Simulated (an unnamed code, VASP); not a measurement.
## One calculation of FeSi, two programs

```
Fe Si
1.0
     4.40354    0.00000    0.00000
     0.00000    4.40354    0.00000
     0.00000    0.00000    4.40354
Fe Si
4 4
Direct
  0.13686 0.13686 0.13686
  0.36314 0.86314 0.63686
  0.63686 0.36314 0.86314
  0.86314 0.63686 0.36314
  0.84099 0.84099 0.84099
  0.65901 0.15901 0.34099
  0.34099 0.65901 0.15901
  0.15901 0.34099 0.65901
```

Alike in both runs: functional PBEsol; k mesh 8 × 8 × 8; occupations gaussian, width 0.05 eV; no spin polarisation.

The unnamed code relaxed the structure, and its values are those at the end. VASP's run is a single point on that final structure, the one shown.

|  | VASP | unnamed code |
| --- | --- | --- |
| version | VASP 6.6.1 | unnamed code |
| potentials or method | VASP PAW PBE potentials, release 64 (Fe, Si) | scalar-relativistic, plane waves, PAW |
| plane-wave cutoff (eV) | 520 | 420 |
| valence electrons in the cell | 48 | 80 |

|  | VASP | unnamed code | unnamed code less VASP |
| --- | --- | --- | --- |
| gap on the k mesh at the Fermi level (eV) | 0.14 | 0.15 | +0.007 |
| least direct gap on the mesh (eV) | 0.16 | 0.17 | +0.004 |
| pressure (GPa) | 0.6 | 0.0 | -0.66 |
| rms of the force components (eV/Å) | 0.019 | 0.000 | -0.0192 |

VASP's potentials were made for PBE, not for PBEsol. With one functional, cell and mesh, what is left measures potentials, basis and numerics. VASP's potentials hold 48 valence electrons a cell and the unnamed code's 80, so a difference there can come from the potentials and not from the codes.

Run times:

|  | unnamed code | VASP |
| --- | --- | --- |
| wall time | 39 s | not given |
| run on | 2 threads | 1 core |
| processor | Intel Xeon at 2.5 GHz (Skylake/Cascade Lake) | Intel Xeon 6975P-C (Granite Rapids) |
| launch command | `dft run input.yaml --threads 2 --pin off --max-ram 5120MiB --backend cpu --events-out ev --progress --plain --runs-dir out` | `mpirun -np 1 vasp_std > vasp.out` |

Each run was timed once on a host shared with other jobs, which can slow it. The unnamed code's time covers its whole relaxation, of 2 steps. The unnamed code was a development build. These times show the scale of the cost.
